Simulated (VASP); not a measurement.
## SnC3: single point with PBE

Crystal: SnC3.

```
C Sn
1.0
     2.97889    0.00000    0.00000
     0.00000    2.97889    0.00000
     0.00000    0.00000    4.64352
C Sn
3 1
Cartesian
  1.4894 0.0000 3.8094
  1.4894 1.4894 0.0000
  0.0000 1.4894 0.8341
  0.0000 0.0000 2.3218
```

```json
{"Program": "VASP 6.6.1", "Task": "single point", "Functional": "PBE", "Potentials or basis": "VASP PAW PBE potentials, release 64 (C, Sn_d)", "Cutoff": "600 eV", "k mesh": "4 × 4 × 4", "Occupations": "gaussian, width 0.01 eV", "Spin": "no spin polarisation"}
```

```yaml
Pressure: 2.4 GPa
Largest_force: 0.333 eV/Å
Band_gap_on_the_k_mesh: 0.32 eV (least direct gap 0.60 eV)
```

Forces in eV/Å, atoms in the order of the input:
```
C    0.000  0.000  0.333
C    0.000  0.000  0.000
C    0.000  0.000 -0.333
Sn   0.000  0.000  0.000
```

Stress tensor (GPa, compression positive):
```
2.70 0.00 0.00
0.00 2.70 0.00
0.00 0.00 1.91
```

Levels at points of the mesh, in eV from the valence-band top:
| k point | band 10 | band 11 | band 12 | band 13 | band 14 | band 15 | band 16 | band 17 |
| --- | --- | --- | --- | --- | --- | --- | --- | --- |
| (0.00, 0.00, 0.00) | -6.23 | -1.60 | 0.00 | 0.00 | 0.60 | 0.97 | 2.72 | 4.78 |
| (0.50, 0.00, 0.00) | -6.83 | -6.47 | -5.18 | -0.73 | 1.93 | 3.17 | 4.10 | 6.10 |
| (0.50, 0.50, 0.00) | -6.73 | -5.55 | -5.55 | -3.62 | 0.66 | 0.66 | 2.05 | 2.33 |
| (0.00, 0.00, 0.50) | -5.92 | -5.60 | -1.17 | -1.17 | 0.56 | 1.86 | 4.05 | 4.94 |
| (0.50, 0.00, 0.50) | -5.18 | -3.46 | -2.86 | -0.54 | 0.32 | 2.35 | 2.83 | 5.86 |
| (0.50, 0.50, 0.50) | -6.68 | -6.68 | -6.63 | -6.16 | 3.65 | 3.65 | 4.83 | 5.92 |

It took 8.5 s on 1 thread of Intel Xeon 8481C (shared host), peak memory 0.17 GiB.

Caveat: the k points lie up to 0.53 Å⁻¹ apart; spin-orbit coupling is left out, which moves the levels of the heavy elements. A k mesh can miss the band edges.
